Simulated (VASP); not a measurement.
# In3Ga5N8 (Cm) in VASP: single point with PBEsol

Aim: the single point of In3Ga5N8 with PBEsol.

All numbers are computed with VASP 6.6.1; they aren't measurements. Logs are shortened: lines on timing, memory, paths and dates and some standing lists are left out, and cuts for length are marked.

**1. The cell of the first run**

Symmetry: Cm, No. 8, monoclinic system. Conventional cell: a = 11.543 Å, b = 6.612 Å, c = 5.361 Å, α = 90.00°, β = 90.12°, γ = 90.00°. Within 2.8 Å of In (site symmetry 1) lie 4 N at 2.10 to 2.14 Å. In (site symmetry m) has 4 N at 2.13 to 2.14 Å within 2.8 Å. Within 2.5 Å of Ga (site symmetry m) lie 4 N at 1.92 to 2.00 Å. Within 2.5 Å of Ga (site symmetry m) lie 4 N at 1.91 to 1.98 Å. Ga (site symmetry m) has 4 N at 1.93 to 2.02 Å within 2.6 Å. Ga (site symmetry 1) has 4 N at 1.96 to 2.02 Å within 2.6 Å. N (site symmetry 1) has 2 Ga at 1.96 Å and 2 In at 2.13 to 2.14 Å within 2.6 Å. Within 2.6 Å of N (site symmetry m) lie 4 Ga at 2.00 to 2.02 Å.

**2. Single point, PBEsol**

INCAR

```
PREC = Accurate
ENCUT = 520
EDIFF = 1E-6
ISMEAR = 0
SIGMA = 0.1
LREAL = Auto
LASPH = True
NELM = 80
ALGO = Normal
ISIF = 2
LWAVE = False
LCHARG = False
GGA = PS
NBANDS = 86
```

KPOINTS

```
regular mesh
0
Gamma
  4 6 6
```

POSCAR

```
In3Ga5N8
1.0
   -0.0050737115     -0.0029293087     -5.3609888082
    3.3452283464      5.7487632059      0.0062463812
    3.3059608035     -5.7260920795      0.0000000000
In Ga N
3 5 8
Direct
    0.0012131562      0.1602527759      0.3249434488
    0.0012131562      0.1602527759      0.8353093271
    0.5014439777      0.3426220375      0.6713110188
    0.0046636292      0.6654324447      0.3327162223
    0.0018769111      0.6713675886      0.8356837943
    0.4999729901      0.3387789869      0.1693894934
    0.5019911542      0.8289642434      0.6650310728
    0.5019911542      0.8289642434      0.1639331705
    0.6013835117      0.1550884947      0.3122585085
    0.6013835117      0.1550884947      0.8428299862
    0.6317014653      0.6678168551      0.3339084276
    0.6365631143      0.6913679023      0.8456839511
    0.1044359806      0.3547891668      0.6773945834
    0.1400447383      0.3573833559      0.1786916780
    0.1350607747      0.8109153171      0.6546689046
    0.1350607747      0.8109153171      0.1562464125
```

Potentials or basis: VASP PAW PBE potentials, release 64 (In_d, Ga_d, N).

Command:

```sh
cat potpaw_PBE.64/In_d/POTCAR potpaw_PBE.64/Ga_d/POTCAR potpaw_PBE.64/N/POTCAR > POTCAR
mpirun -np 1 vasp_std > vasp.out
```

OUTCAR:

```text
PREC = Accurate
   ENCUT = 520
   EDIFF = 1E-6
   ISMEAR = 0
   LREAL = Auto
   LASPH = True
   NELM = 80
   ISIF = 2
   GGA = PS

 ion  position               nearest neighbor table
   1  0.001  0.160  0.325-  13 2.10  14 2.11  16 2.14   9 2.14   2 3.24   5 3.25   8 3.29   6 3.29
                             8 3.30   6 3.30   4 3.32   4 3.33   3 3.34   3 3.34   2 3.37   5 3.40
   2  0.001  0.160  0.835-  13 2.10  14 2.11  15 2.14  10 2.14   1 3.24   5 3.25   7 3.29   6 3.29
                             7 3.30   6 3.30   4 3.32   4 3.33   3 3.34   3 3.34   1 3.37   5 3.40
   3  0.501  0.343  0.671-  13 2.13  10 2.13   9 2.13  12 2.14   8 3.26   7 3.26   5 3.28   5 3.29
                             6 3.31   6 3.31   2 3.34   1 3.34   2 3.34   1 3.34   7 3.40   8 3.40
   4  0.005  0.665  0.333-  14 1.92  16 1.98  15 1.98  11 2.00   1 3.32   2 3.32   2 3.33   1 3.33

   5  0.002  0.671  0.836-  13 1.91  12 1.96  15 1.98  16 1.98   2 3.25   1 3.25   3 3.28   3 3.29
                             2 3.40   1 3.40
   6  0.500  0.339  0.169-  14 1.93  10 1.96   9 1.96  11 2.02   2 3.29   1 3.29   2 3.30   1 3.30
                             3 3.31   3 3.31
   7  0.502  0.829  0.665-  10 1.96  12 1.97  15 1.97  11 2.02   3 3.26   2 3.29   2 3.30   3 3.40

   8  0.502  0.829  0.164-   9 1.96  12 1.97  16 1.97  11 2.02   3 3.26   1 3.29   1 3.30   3 3.40

   9  0.601  0.155  0.312-   6 1.96   8 1.96   3 2.13   1 2.14
  10  0.601  0.155  0.843-   6 1.96   7 1.96   3 2.13   2 2.14
  11  0.632  0.668  0.334-   4 2.00   7 2.02   8 2.02   6 2.02
  12  0.637  0.691  0.846-   5 1.96   7 1.97   8 1.97   3 2.14
  13  0.104  0.355  0.677-   5 1.91   2 2.10   1 2.10   3 2.13
  14  0.140  0.357  0.179-   4 1.92   6 1.93   1 2.11   2 2.11
  15  0.135  0.811  0.655-   7 1.97   5 1.98   4 1.98   2 2.14
  16  0.135  0.811  0.156-   8 1.97   5 1.98   4 1.98   1 2.14

  LATTYP: Found a base centered monoclinic cell.
 ALAT       =    11.5428754252
 B/A-ratio  =     0.5728140834
 C/A-ratio  =     0.4644416414
 COS(beta)  =    -0.0021751142

  Lattice vectors:

 A1 = (   3.3452283464,   5.7487632059,   0.0062463812)
 A2 = (   6.6511891499,   0.0226711264,   0.0062463812)
 A3 = (  -0.0050737115,  -0.0029293087,  -5.3609888082)

Analysis of symmetry for initial positions (statically):
=====================================================================
 Subroutine PRICEL returns:
 Original cell was already a primitive cell.

 Routine SETGRP: Setting up the symmetry group for a
 base centered monoclinic supercell.

 Subroutine GETGRP returns: Found  2 space group operations
 (whereof  2 operations were pure point group operations)
 out of a pool of  4 trial point group operations.

The static configuration has the point symmetry C_1h.

Analysis of symmetry for dynamics (positions and initial velocities):
=====================================================================
 Subroutine PRICEL returns:
 Original cell was already a primitive cell.

 Routine SETGRP: Setting up the symmetry group for a
 base centered monoclinic supercell.

 Subroutine GETGRP returns: Found  2 space group operations
 (whereof  2 operations were pure point group operations)
 out of a pool of  4 trial point group operations.

The dynamic configuration has the point symmetry C_1h.

 Subroutine INISYM returns: Found  2 space group operations
 (whereof  2 operations are pure point group operations),
 and found     1 'primitive' translations

----------------------------------------------------------------------------------------

                                     Primitive cell

  volume of cell :     204.5765

  direct lattice vectors                    reciprocal lattice vectors
    -0.005073711 -0.002929309 -5.360988808     0.000174836  0.000100942 -0.186532973
     3.345228346  5.748763206  0.006246381     0.150053934  0.086633679 -0.000189351
     3.305960804 -5.726092079  0.000000000     0.150647948 -0.087662542 -0.000094675

  length of vectors
     5.360992009  6.651230721  6.611921607     0.186533083  0.173267462  0.174297259

  position of ions in fractional coordinates (direct lattice)
     0.001213156  0.160252776  0.324943449
     0.001213156  0.160252776  0.835309327
     0.501443978  0.342622038  0.671311019
     0.004663629  0.665432445  0.332716222
     0.001876911  0.671367589  0.835683794
     0.499972990  0.338778987  0.169389493
[... 8 lines left out ...]
     0.135060775  0.810915317  0.654668905
     0.135060775  0.810915317  0.156246413

  ion indices of the primitive-cell ions
   primitive index   ion index
                 1           1
                 2           2
                 3           3
                 4           4
                 5           5
                 6           6
[... 8 lines left out ...]
                15          15
                16          16

----------------------------------------------------------------------------------------

 KPOINTS: regular mesh

Automatic generation of k-mesh.
 Grid dimensions read from file:
 generate k-points for:    4    6    6

 Generating k-lattice:

  Cartesian coordinates                     Fractional coordinates (reciprocal lattice)
     0.000043709  0.000025235 -0.046633243     0.250000000  0.000000000  0.000000000
     0.025008989  0.014438947 -0.000031558    -0.000000000  0.166666667 -0.000000000
     0.025107991 -0.014610424 -0.000015779     0.000000000 -0.000000000  0.166666667

  Length of vectors
     0.046633271  0.028877910  0.029049543

  Shift w.r.t. Gamma in fractional coordinates (k-lattice)
     0.000000000  0.000000000  0.000000000

 Subroutine IBZKPT returns following result:
 ===========================================

 Found     47 irreducible k-points:

 Following reciprocal coordinates:
            Coordinates               Weight
  0.000000  0.000000  0.000000      1.000000
  0.250000 -0.000000 -0.000000      2.000000
  0.500000 -0.000000 -0.000000      1.000000
 -0.000000  0.166667 -0.000000      2.000000
  0.250000  0.166667 -0.000000      2.000000
  0.500000  0.166667 -0.000000      2.000000
[... 16 lines left out ...]
 -0.000000  0.333333  0.166667      4.000000
  0.250000  0.333333  0.166667      4.000000
 [... further k-points ...]
   k-points           NKPTS =     47   k-points in BZ     NKDIM =     47   number of bands    NBANDS=     86
   number of dos      NEDOS =    301   number of ions     NIONS =     16
   total plane-waves  NPLWV = 100000
   dimension x,y,z NGX =    40 NGY =   50 NGZ =   50
   dimension x,y,z NGXF=    80 NGYF=  100 NGZF=  100
   ions per type =               3   5   8
   NGX,Y,Z   is equivalent  to a cutoff of  12.40, 12.50, 12.57 a.u.
   NGXF,Y,Z  is equivalent  to a cutoff of  24.81, 24.99, 25.14 a.u.
 SYSTEM =  unknown system
   PREC   = accura    normal or accurate (medium, high low for compatibility)
   ISTART =      0    job   : 0-new  1-cont  2-samecut
   ICHARG =      2    charge: 1-file 2-atom 10-const
   ISPIN  =      1    spin polarized calculation?
   LNONCOLLINEAR =      F non collinear calculations
   LSORBIT =      F    spin-orbit coupling
   LASPH  =      T    aspherical Exc in radial PAW
   ENCUT  =  520.0 eV  38.22 Ry    6.18 a.u.   9.97 12.37 12.29*2*pi/ulx,y,z
   NELM   =     80;   NELMIN=  2; NELMDL= -5     # of ELM steps
   EDIFF  = 0.1E-05   stopping-criterion for ELM
   LREAL  =      T    real-space projection
   EDIFFG = 0.1E-04   stopping-criterion for IOM
   NSW    =      0    number of steps for IOM
   IBRION =     -1    ionic relax: 0-MD 1-quasi-New 2-CG
   NFREE  =      0    steps in history (QN), initial steepest desc. (CG)
   ISIF   =      2    stress and relaxation
   ISYM   =      2    0-nonsym 1-usesym 2-fastsym
   POTIM  = 0.5000    time-step for ionic-motion
   TEBEG  =    0.0;   TEEND  =   0.0 temperature during run
   PSTRESS=    0.0 pullay stress
   NELECT =     144.0000    total number of electrons
   NUPDOWN=      -1.0000    fix difference up-down
   EMIN   =  10.00;   EMAX   =-10.00  energy-range for DOS
   EFERMI =   0.00;   METHOD = LEGACY
   ISMEAR =     0;   SIGMA  =   0.10  broadening in eV -4-tet -1-fermi 0-gaus
   EFERMI_NEDOS =   21; number of points for ismear=-14 and -15
   IALGO  =     38    algorithm
   IMIX   =      4    mixing-type and parameters
     AMIX     =   0.40;   BMIX     =  1.00
     AMIX_MAG =   1.60;   BMIX_MAG =  1.00
  volume/ion in A,a.u.               =      12.79        86.28
  Fermi-wavevector in a.u.,A,eV,Ry     =   1.456276  2.751963 28.854420  2.120740
  Thomas-Fermi vector in A             =   2.573213
   LORBIT       =      0    0 simple, 1 ext, 2 COOP (PROOUT), +10 PAW based schemes
   GGA     = PS    functional components
   LHFCALC =     F    Hartree Fock is set to
   AEXX    =    0.0000 exact exchange contribution
   IVDW    =     0    specifies the selected vdW correction
   LEPSILON=     F    determine dielectric tensor
   LRPA    =     F    only Hartree local field effects (RPA)
 non-spin polarized calculation
 Gauss-broadening in eV      SIGMA  =   0.10
  energy-cutoff  :      520.00
  volume of cell :      204.58
 maximum number of plane-waves:      5548
   NGX = 19   NGY = 25   NGZ = 25

 number of electron     144.0000013 magnetization

 Free energy of the ion-electron system (eV)
  ---------------------------------------------------
  ext. energy  EPLUGINS =         0.00000000
  ---------------------------------------------------
  free energy    TOTEN  =       -99.67316021 eV

  energy without entropy =      -99.67316021  energy(sigma->0) =      -99.67316021

 E-fermi :   6.3296     XC(G=0): -11.5592

 val. band max:        5.9676211787   @ k =   0.0000   0.0000   0.0000
 cond. band min:       6.6904060442   @ k =   0.0000   0.0000   0.0000
 fundamental gap:      0.7227848655
 Fermi energy:         6.3296290764

 k-point     1 :       0.0000    0.0000    0.0000
  band No.  band energies     occupation
      1      -9.6213      2.00000
      2      -9.2727      2.00000
      3      -9.1576      2.00000
      4      -9.0883      2.00000
      5      -9.0852      2.00000
      6      -8.9896      2.00000
[... 2077 lines left out ...]
     83      12.5898      0.00000
     84      12.6989      0.00000

 [... further k-points ...]

 [bands above 84 left out]

------------------------ aborting loop because EDIFF is reached ----------------------------------------

  FORCE on cell =-STRESS in cart. coord.  units (eV):
  Direction    XX          YY          ZZ          XY          YZ          ZX
  --------------------------------------------------------------------------------------
  -------------------------------------------------------------------------------------
  Total        0.2278210      0.2563138      0.3117198     -0.0246755     -0.0156666     -0.0271335
  in kB        1.7842203      2.0073667      2.4412884     -0.1932504     -0.1226957     -0.2125012
  external PRESSURE =       2.0776251 kB  Pullay stress =       0.0000000 kB

 VOLUME and BASIS-vectors are now :
 -----------------------------------------------------------------------------
  energy-cutoff  :      520.00
  volume of cell :      204.58
      direct lattice vectors                 reciprocal lattice vectors
    -0.005073711 -0.002929309 -5.360988808     0.000174836  0.000100942 -0.186532973
     3.345228346  5.748763206  0.006246381     0.150053934  0.086633679 -0.000189351
     3.305960804 -5.726092079  0.000000000     0.150647948 -0.087662542 -0.000094675

 POSITION                                       TOTAL-FORCE (eV/Angst)
 -----------------------------------------------------------------------------------
      1.61033     -0.93940     -0.00550         0.008430     -0.001716     -0.004368
      3.29758     -3.86181     -0.00550         0.002729      0.008158     -0.004368
      3.36293     -1.87580     -2.68610        -0.010443     -0.006029     -0.010870
      3.32595      1.92024     -0.02085        -0.017798     -0.010276     -0.002531
      5.00861     -0.92567     -0.00587        -0.020715     -0.011960     -0.006759
      1.69075      0.97616     -2.67823        -0.019258     -0.011119      0.008264
[... 8 lines left out ...]
      4.87632      0.91267     -0.71899        -0.010371     -0.007870     -0.001496
      3.22856      3.76668     -0.71899        -0.012001     -0.005046     -0.001496
 -----------------------------------------------------------------------------------
    total drift:                                0.030248      0.017411      0.013986

  FREE ENERGIE OF THE ION-ELECTRON SYSTEM (eV)
  ---------------------------------------------------
  free  energy   TOTEN  =       -99.6731602091 eV

  energy  without entropy=      -99.6731602074  energy(sigma->0) =      -99.67316021
```

Wall time 43 min (1 thread of Oxide Virtual Turin-like, shared host); peak memory 0.6 GiB.

What came out:

```yaml
Free_energy: -99.6732 eV
Pressure: 0.2 GPa
Largest_force: 0.045 eV/Å
Band_gap_on_the_k_mesh: 0.72 eV
```

Forces in eV/Å, atoms in the order of the input:
```
In   0.008 -0.002 -0.004
In   0.003  0.008 -0.004
In  -0.010 -0.006 -0.011
Ga  -0.018 -0.010 -0.003
Ga  -0.021 -0.012 -0.007
Ga  -0.019 -0.011  0.008
Ga   0.015 -0.002 -0.010
Ga   0.005  0.014 -0.010
N   -0.018  0.003  0.031
N   -0.006 -0.017  0.031
N    0.005  0.003 -0.012
N    0.021  0.012 -0.010
N    0.026  0.015  0.029
N    0.032  0.018 -0.025
N   -0.010 -0.008 -0.001
N   -0.012 -0.005 -0.001
```

Caveat: the PAW data sets were made with another functional, which shifts forces and pressure a little; spin-orbit coupling is left out, which moves the levels of the heavy elements.
